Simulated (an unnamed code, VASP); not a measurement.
One calculation of Zn2CdO3, two programs

```xyz
6
Lattice="-2.6528 2.6528 3.5697 2.6528 -2.6528 3.5697 2.6528 2.6528 -3.5697" Properties=species:S:1:pos:R:3 pbc="T T T"
Zn    0.0000    2.6528    3.5697
Zn    0.0000    2.6528    0.0000
Cd    0.0000    0.0000    3.5697
O     0.0000    0.0000    0.0000
O     2.6528    0.0000    1.7848
O     0.0000    2.6528    1.7848
```

Alike in both runs: functional PBE; k mesh 4 × 4 × 4; occupations gaussian, width 0.1 eV; collinear spin.

The unnamed code relaxed the structure, and its values are those at the end. VASP's run is a single point on that final structure, the one shown.

|  | VASP | unnamed code |
| --- | --- | --- |
| version | VASP 6.6.1 | unnamed code |
| potentials or method | VASP PAW PBE potentials, release 64 (Zn, Cd, O) | scalar-relativistic, plane waves, PAW |
| plane-wave cutoff (eV) | 520 | 420 |
| valence electrons in the cell | 54 | 62 |

VASP gave:

- gap on the k mesh at the Fermi level (eV): none
- pressure (GPa): 0.7
- net moment per atom (μB): 0.24
- size of the moment on the site where the two differ most (μB): 0.82

Q: Estimate the unnamed code's values.

A: gap on the k mesh at the Fermi level (eV): none; pressure (GPa): 0.0; net moment per atom (μB): 0.24; size of the moment on the site where the two differ most (μB): 1.00.

Site moments also hang on the region over which each program counts them. A gap of «none» marks a metal or a gap that the smearing closes. VASP's potentials hold 54 valence electrons a cell and the unnamed code's 62, so a difference there can come from the potentials and not from the codes.

The k mesh is coarse, so the values compare programs but aren't converged.

How long it took:

- unnamed code: 286 s of wall time on 1 thread of an Intel Xeon at 2.5 GHz (Skylake/Cascade Lake), started by `dft run input.yaml --threads 1 --pin off --max-ram 2560MiB --backend cpu --events-out ev --progress --plain --runs-dir out`.

Each run was timed once on a shared host, so it is rough. The unnamed code's time covers its whole relaxation, of 12 steps. The unnamed code was a development build. These times show the scale of the cost.
